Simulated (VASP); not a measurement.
Runs of VASP 6.6.1 on Cd. The structure is that of space group P6_3/mmc (No. 194), or close to it. The cells are those of the table. 

```csv
task,cell,k mesh,cutoff (eV),gap on the mesh (eV),pressure (GPa)
relaxation of cell and atoms,"relaxed from a = 2.674, b = 2.674, c = 4.366 Å, angles 90.0, 90.0, 120.0°, 2 atoms",12 × 12 × 4,600,none,0.3
single point,"a = 2.945, b = 2.945, c = 5.605 Å, angles 90.0, 90.0, 120.0°, 2 atoms",18 × 18 × 8,520,none,(a)
single point,"a = 2.674, b = 2.674, c = 4.366 Å, angles 90.0, 90.0, 120.0°, 2 atoms",6 × 6 × 4,520,none,90.2
single point,"a = 3.014, b = 3.014, c = 5.301 Å, angles 90.0, 90.0, 120.0°, 2 atoms",12 × 12 × 4,520,none,0.1
```

Alike in all rows: level PBEsol; potentials or basis VASP PAW PBE potentials, release 64 (Cd); no spin polarisation; smearing gaussian 0.1 eV.

Problem. Estimate the missing entries.

Solution. (a) 0.4.

Caveats: some runs use coarse meshes; the PAW data sets were made with another functional, which shifts forces and pressure a little.

A k mesh can miss the band edges, and the runs leave out spin-orbit coupling on Cd.

A gap of «none» marks levels without a gap at the run's occupations.

Wall times with 2 atoms in the input: PBEsol single point (3 runs), 5.6 to 42 s each; PBEsol cell relaxation, 69 s. They ran on one MPI rank of Intel Xeon 6975P-C (Granite Rapids). Launch command: `mpirun -np 1 vasp_std > vasp.out`. The times give a sense of scale, and aren't a controlled comparison. The hosts were shared with other jobs, which can slow a run.
